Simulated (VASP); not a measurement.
Here is a VASP 6.6.1 calculation.

INCAR

```
SYSTEM = BaTiO3
ALGO = Normal
EDIFF = 1E-6
ENCUT = 1340
GGA = PE
GGA_COMPAT = .FALSE.
ISIF = 2
ISMEAR = -1
LASPH = .TRUE.
LCHARG = .FALSE.
LREAL = .FALSE.
LWAVE = .FALSE.
NBANDS = 28
NELM = 120
PREC = Accurate
SIGMA = 0.05
```

KPOINTS

```
k-points
0
G
  7 7 7
  0 0 0
```

POSCAR

```
BaTiO3
1.0
    2.8463331917      1.6433312344      2.3378526949
   -2.8463331917      1.6433312344      2.3378526949
    0.0000000000     -3.2866624689      2.3378526948
Ba Ti O
1 1 3
Direct
   -0.0039419361     -0.0039419361     -0.0039419361
    0.4828179350      0.4828179350      0.4828179350
    0.5105341503      0.0192557005      0.5105341503
    0.0192557005      0.5105341503      0.5105341503
    0.5105341503      0.5105341503      0.0192557005
```

Potentials or basis: VASP PAW PBE potentials, release 64 (Ba_sv, Ti_sv, O_h).

The run is started by

```console
$ cat potpaw_PBE.64/Ba_sv/POTCAR potpaw_PBE.64/Ti_sv/POTCAR potpaw_PBE.64/O_h/POTCAR > POTCAR
$ mpirun -np 1 vasp_std > vasp.out
```

Question: Estimate the largest force.

Answer: 0.043 eV/Å.

Question: What does it give for the band gap on the k mesh?

Answer: 2.52 eV (least direct gap 2.93 eV).

Question: What does it give for the pressure?

Answer: 3.5 GPa.

Stress tensor (GPa, compression positive):
```
3.52 0.00 0.00
0.00 3.52 0.00
0.00 0.00 3.45
```

Caveat: the cell stands under pressure; spin-orbit coupling is left out, which moves the levels of the heavy elements. A k mesh can miss the band edges.

The PBE single point behind this (5 atoms in its input) took 6.5 min of wall time on one MPI rank of AMD EPYC 7R13 (Zen 3). The host was shared with other jobs.
